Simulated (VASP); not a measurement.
# BiTe (Fm-3m) in VASP: notebook

The runs below take BiTe through single point, relaxation of cell and atoms, with PBEsol.

Program: VASP 6.6.1. These are calculated values, not measurements. Logs are shortened: lines on timing, memory, paths and dates and some standing lists are left out, and cuts for length are marked.

## (1) The cell of the first run

It takes space group Fm-3m (No. 225, cubic). Conventional cell: a = 6.394 Å, b = 6.394 Å, c = 6.394 Å, α = 90.00°, β = 90.00°, γ = 90.00°. Bi (site symmetry m-3m) has 6 Te at 3.20 Å within 4.2 Å. Te (site symmetry m-3m) has 6 Bi at 3.20 Å within 4.2 Å.

## (2) Single point, PBEsol

File INCAR:

```
ALGO = Normal ; EDIFF = 1E-7
ENCUT = 520 ; GGA = PS
ISIF = 2 ; ISMEAR = 0
LASPH = T ; LCHARG = F
LREAL = F ; LWAVE = F
NBANDS = 18 ; NELM = 80
PREC = Accurate ; SIGMA = 0.1
```

File KPOINTS:

```
k-points
0
Gamma
  12 12 12
```

File POSCAR:

```
BiTe
1.0
    0.0000000000      3.1971586478      3.1971586478
    3.1971586478      0.0000000000      3.1971586478
    3.1971586478      3.1971586478      0.0000000000
Bi Te
1 1
Direct
    0.0000000000      0.0000000000      0.0000000000
    0.5000000000      0.5000000000      0.5000000000
```

Potentials or basis: VASP PAW PBE potentials, release 64 (Bi_d, Te).

On the command line:

```bash
> cat potpaw_PBE.64/Bi_d/POTCAR potpaw_PBE.64/Te/POTCAR > POTCAR
> mpirun -np 1 vasp_std > vasp.out
```

OUTCAR:

```text
EDIFF = 1E-7
   ENCUT = 520
   GGA = PS
   ISIF = 2
   ISMEAR = 0
   LASPH = T
   LREAL = F
   NELM = 80
   PREC = Accurate

 ion  position               nearest neighbor table
   1  0.000  0.000  0.000-   2 3.20   2 3.20   2 3.20   2 3.20   2 3.20   2 3.20
   2  0.500  0.500  0.500-   1 3.20   1 3.20   1 3.20   1 3.20   1 3.20   1 3.20

  LATTYP: Found a face centered cubic cell.
 ALAT       =     6.3943172956

  Lattice vectors:

 A1 = (   0.0000000000,   3.1971586478,   3.1971586478)
 A2 = (   3.1971586478,   0.0000000000,   3.1971586478)
 A3 = (   3.1971586478,   3.1971586478,   0.0000000000)

Analysis of symmetry for initial positions (statically):
=====================================================================
 Subroutine PRICEL returns:
 Original cell was already a primitive cell.

 Routine SETGRP: Setting up the symmetry group for a
 face centered cubic supercell.

 Subroutine GETGRP returns: Found 48 space group operations
 (whereof 48 operations were pure point group operations)
 out of a pool of 48 trial point group operations.

The static configuration has the point symmetry O_h .

Analysis of symmetry for dynamics (positions and initial velocities):
=====================================================================
 Subroutine PRICEL returns:
 Original cell was already a primitive cell.

 Routine SETGRP: Setting up the symmetry group for a
 face centered cubic supercell.

 Subroutine GETGRP returns: Found 48 space group operations
 (whereof 48 operations were pure point group operations)
 out of a pool of 48 trial point group operations.

The dynamic configuration has the point symmetry O_h .

 Subroutine INISYM returns: Found 48 space group operations
 (whereof 48 operations are pure point group operations),
 and found     1 'primitive' translations

----------------------------------------------------------------------------------------

                                     Primitive cell

  volume of cell :      65.3616

  direct lattice vectors                    reciprocal lattice vectors
     0.000000000  3.197158648  3.197158648    -0.156388861  0.156388861  0.156388861
     3.197158648  0.000000000  3.197158648     0.156388861 -0.156388861  0.156388861
     3.197158648  3.197158648  0.000000000     0.156388861  0.156388861 -0.156388861
[... 80 lines left out ...]
   LSORBIT =      F    spin-orbit coupling
   LASPH  =      T    aspherical Exc in radial PAW
   ENCUT  =  520.0 eV  38.22 Ry    6.18 a.u.   8.41  8.41  8.41*2*pi/ulx,y,z
   NELM   =     80;   NELMIN=  2; NELMDL= -5     # of ELM steps
   EDIFF  = 0.1E-06   stopping-criterion for ELM
   LREAL  =      F    real-space projection
   EDIFFG = 0.1E-05   stopping-criterion for IOM
   NSW    =      0    number of steps for IOM
   IBRION =     -1    ionic relax: 0-MD 1-quasi-New 2-CG
   NFREE  =      0    steps in history (QN), initial steepest desc. (CG)
   ISIF   =      2    stress and relaxation
   ISYM   =      2    0-nonsym 1-usesym 2-fastsym
   POTIM  = 0.5000    time-step for ionic-motion
   TEBEG  =    0.0;   TEEND  =   0.0 temperature during run
   PSTRESS=    0.0 pullay stress
   NELECT =      21.0000    total number of electrons
   NUPDOWN=      -1.0000    fix difference up-down
   EMIN   =  10.00;   EMAX   =-10.00  energy-range for DOS
   EFERMI =   0.00;   METHOD = LEGACY
   ISMEAR =     0;   SIGMA  =   0.10  broadening in eV -4-tet -1-fermi 0-gaus
   EFERMI_NEDOS =   21; number of points for ismear=-14 and -15
   IALGO  =     38    algorithm
   IMIX   =      4    mixing-type and parameters
     AMIX     =   0.40;   BMIX     =  1.00
     AMIX_MAG =   1.60;   BMIX_MAG =  1.00
  volume/ion in A,a.u.               =      32.68       220.54
  Fermi-wavevector in a.u.,A,eV,Ry     =   1.121262  2.118878 17.105630  1.257228
  Thomas-Fermi vector in A             =   2.257914
   LORBIT       =      0    0 simple, 1 ext, 2 COOP (PROOUT), +10 PAW based schemes
   GGA     = PS    functional components
   LHFCALC =     F    Hartree Fock is set to
   AEXX    =    0.0000 exact exchange contribution
   IVDW    =     0    specifies the selected vdW correction
   LEPSILON=     F    determine dielectric tensor
   LRPA    =     F    only Hartree local field effects (RPA)
 non-spin polarized calculation
 Gauss-broadening in eV      SIGMA  =   0.10
  energy-cutoff  :      520.00
  volume of cell :       65.36
 maximum number of plane-waves:      1807
 NGX is ok and might be reduce to    36
   NGX = 17   NGY = 17   NGZ = 17

 number of electron      21.0000004 magnetization

 Free energy of the ion-electron system (eV)
  ---------------------------------------------------
  ext. energy  EPLUGINS =         0.00000000
  ---------------------------------------------------
  free energy    TOTEN  =        -7.99284130 eV

  energy without entropy =       -7.98716031  energy(sigma->0) =       -7.99000081

 E-fermi :   6.9049     XC(G=0):  -9.7508

 val. band max:        6.8794402438   @ k =  -0.4167   0.2500   0.0833
 cond. band min:       6.9304554922   @ k =   0.3333   0.0000   0.0000
 fundamental gap:      0.0510152484
 Fermi energy:         6.9048760196

 k-point     1 :       0.0000    0.0000    0.0000
  band No.  band energies     occupation
      1     -16.1518      2.00000
      2     -16.1518      2.00000
      3     -16.1450      2.00000
      4     -16.1450      2.00000
      5     -16.1450      2.00000
      6      -6.8620      2.00000
[... 481 lines left out ...]
      5     -16.1366      2.00000
      6      -4.7698      2.00000
[... 10 lines left out ...]
     17      16.4838      0.00000
     18      17.7120      0.00000

 [... further k-points ...]

------------------------ aborting loop because EDIFF is reached ----------------------------------------

  FORCE on cell =-STRESS in cart. coord.  units (eV):
  Direction    XX          YY          ZZ          XY          YZ          ZX
  --------------------------------------------------------------------------------------
  -------------------------------------------------------------------------------------
  Total       -0.0068374     -0.0068374     -0.0068374      0.0000000      0.0000000     -0.0000000
  in kB       -0.1676025     -0.1676025     -0.1676025      0.0000000      0.0000000     -0.0000000
  external PRESSURE =      -0.1676025 kB  Pullay stress =       0.0000000 kB

 VOLUME and BASIS-vectors are now :
 -----------------------------------------------------------------------------
  energy-cutoff  :      520.00
  volume of cell :       65.36
      direct lattice vectors                 reciprocal lattice vectors
     0.000000000  3.197158648  3.197158648    -0.156388861  0.156388861  0.156388861
     3.197158648  0.000000000  3.197158648     0.156388861 -0.156388861  0.156388861
     3.197158648  3.197158648  0.000000000     0.156388861  0.156388861 -0.156388861

 POSITION                                       TOTAL-FORCE (eV/Angst)
 -----------------------------------------------------------------------------------
      0.00000      0.00000      0.00000        -0.000000     -0.000000      0.000000
      3.19716      3.19716      3.19716         0.000000      0.000000     -0.000000
 -----------------------------------------------------------------------------------
    total drift:                               -0.000000      0.000000      0.000000

  FREE ENERGIE OF THE ION-ELECTRON SYSTEM (eV)
  ---------------------------------------------------
  free  energy   TOTEN  =        -7.9928413041 eV

  energy  without entropy=       -7.9871603132  energy(sigma->0) =       -7.99000081
```

OSZICAR:

```text
N       E                     dE             d eps       ncg     rms          rms(c)
DAV:   1     0.157684989157E+03    0.15768E+03   -0.99663E+03  2592   0.113E+03
DAV:   2     0.386637358439E+01   -0.15382E+03   -0.14972E+03  2806   0.309E+02
DAV:   3    -0.767893488488E+01   -0.11545E+02   -0.11422E+02  3186   0.886E+01
DAV:   4    -0.800183879539E+01   -0.32290E+00   -0.32245E+00  3110   0.157E+01
DAV:   5    -0.801618732301E+01   -0.14349E-01   -0.14348E-01  3654   0.314E+00    0.702E+00
DAV:   6    -0.799292148274E+01    0.23266E-01   -0.65172E-02  3634   0.180E+00    0.434E+00
DAV:   7    -0.799343194320E+01   -0.51046E-03   -0.22434E-02  3118   0.908E-01    0.351E-01
DAV:   8    -0.799278867887E+01    0.64326E-03   -0.43190E-03  3334   0.486E-01    0.100E-01
DAV:   9    -0.799284187496E+01   -0.53196E-04   -0.37822E-04  2868   0.118E-01    0.383E-02
DAV:  10    -0.799284278997E+01   -0.91500E-06   -0.11906E-05  3616   0.190E-02    0.271E-02
DAV:  11    -0.799284146571E+01    0.13243E-05   -0.12840E-06  3044   0.578E-03    0.512E-03
DAV:  12    -0.799284115208E+01    0.31363E-06   -0.31796E-07  2446   0.451E-03    0.275E-03
DAV:  13    -0.799284128964E+01   -0.13756E-06   -0.37679E-08  1500   0.104E-03    0.908E-04
DAV:  14    -0.799284130405E+01   -0.14415E-07   -0.40445E-09  1480   0.553E-04
   1 F= -.79928413E+01 E0= -.79900008E+01  d E =-.568099E-02
```

Run time: 2.2 min. Hardware: 1 thread of AMD EPYC 7R13, shared host; peak memory 0.23 GiB.

Results:

```yaml
Free_energy: -7.9928 eV
Pressure: 0.0 GPa
Band_gap_on_the_k_mesh: zero (an odd number of electrons rules out a gap without spin polarisation)
```

Caveat: the PAW data sets were made with another functional, which shifts forces and pressure a little; spin-orbit coupling is left out, which moves the levels of the heavy elements.

## (3) Relaxation of cell and atoms, PBEsol

This run uses another cell than the first one, of 32.55 Å³/atom.

File INCAR:

```
PREC = Accurate
ENCUT = 600
EDIFF = 1E-6
ISMEAR = 0
SIGMA = 0.1
LREAL = False
LASPH = True
NELM = 100
ALGO = Normal
ISIF = 3
LWAVE = False
LCHARG = False
GGA = PS
IBRION = 2
NSW = 80
EDIFFG = -0.01
```

File KPOINTS:

```
regular mesh
0
Gamma
  12 12 12
```

File POSCAR:

```
BiTe
1.0
    0.0000000000      3.1929133546      3.1929133546
    3.1929133546      0.0000000000      3.1929133546
    3.1929133546      3.1929133546      0.0000000000
Bi Te
1 1
Direct
    0.0000000000      0.0000000000      0.0000000000
    0.5000000000      0.5000000000      0.5000000000
```

Potentials or basis: VASP PAW PBE potentials, release 64 (Bi_d, Te).

On the command line:

```bash
> cat potpaw_PBE.64/Bi_d/POTCAR potpaw_PBE.64/Te/POTCAR > POTCAR
> mpirun -np 1 vasp_std > vasp.out
```

Run time: 3 min. Hardware: 1 thread of AMD EPYC 7R13, shared host; peak memory 0.25 GiB.

It converged, with:

```yaml
Free_energy: -7.9931 eV
Relaxed_volume: 32.68 Å³/atom
Relaxed_cell: a = 4.522 Å, b = 4.522 Å, c = 4.522 Å, α = 60.00°, β = 60.00°, γ = 60.00°
Space_group_after_relaxing_to_0.1_Å: Fm-3m (No. 225)
Energy_gained_by_relaxing: 0.1 meV/atom
Ionic_steps: 3
Pressure_after_relaxing: 0.0 GPa
Band_gap_on_the_k_mesh: zero (an odd number of electrons rules out a gap without spin polarisation)
```

The path:
```tsv
step	energy change (eV)	largest force (eV/Å)	pressure (GPa)	volume (Å³)
1	0.0000	0.0000	0.24	65.10
2	-0.0001	0.0000	-0.16	65.56
3	-0.0002	0.0000	0.00	65.37
```

Final structure:
```
CELL_PARAMETERS angstrom
0.00000 3.19726 3.19726
3.19726 0.00000 3.19726
3.19726 3.19726 0.00000
ATOMIC_POSITIONS crystal
Bi 0.00000 0.00000 0.00000
Te 0.50000 0.50000 0.50000
```

Levels at points of the mesh, in eV from the Fermi level:
```csv
k point,band 7,band 8,band 9,band 10,band 11,band 12,band 13,band 14
"(0.00, 0.00, 0.00)",-7.99,-2.61,-2.61,-2.61,2.24,2.24,2.24,4.60
"(0.50, 0.00, 0.00)",-11.37,-1.96,-1.96,-1.58,-0.86,-0.67,-0.67,7.34
"(0.50, 0.50, 0.00)",-9.95,-5.90,-4.16,-4.16,2.06,3.78,3.78,5.24
```

Caveat: the PAW data sets were made with another functional, which shifts forces and pressure a little; spin-orbit coupling is left out, which moves the levels of the heavy elements. Zero-point motion and thermal expansion aren't in these numbers.
